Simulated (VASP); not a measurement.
WSe2, 6 atoms in the cell. Symmetry: P6_3/mmc, No. 194, hexagonal system. Conventional cell: a = 3.279 Å, b = 3.279 Å, c = 12.788 Å, α = 90.00°, β = 90.00°, γ = 120.00°. W (site symmetry -6m2) has 6 Se at 2.53 Å and 6 W at 3.28 Å within 3.3 Å. Within 3.4 Å of Se (site symmetry 3m) lie 3 W at 2.53 Å and 7 Se at 3.28 to 3.37 Å. 

```yaml
Program: VASP 6.6.1
Task: single point
Functional: PBE
Dispersion: D3(BJ)
Potentials_or_basis: VASP PAW PBE potentials, release 64 (W_sv, Se)
Cutoff: 520 eV
k_mesh: 9 × 9 × 2
Occupations: gaussian, width 0.05 eV
Spin: no spin polarisation
Dipole_correction: no
Further_INCAR_settings: ALGO = Normal; EDIFF = 1e-06; NBANDS = 35
```

Potentials or basis: VASP PAW PBE potentials, release 64 (W_sv, Se).

Command:

```sh
$ cat potpaw_PBE.64/W_sv/POTCAR potpaw_PBE.64/Se/POTCAR > POTCAR
$ mpirun -np 1 vasp_std > vasp.out
```

Hardware: 1 thread of Intel(R) Xeon(R) 6975P-C (Granite Rapids), with other jobs on the host.

Estimate the wall time of this run.

It took 42 s on 1 thread of Intel(R) Xeon(R) 6975P-C (Granite Rapids) (shared host), peak memory 0.27 GiB. Counts: scf iterations 14, k points 24.
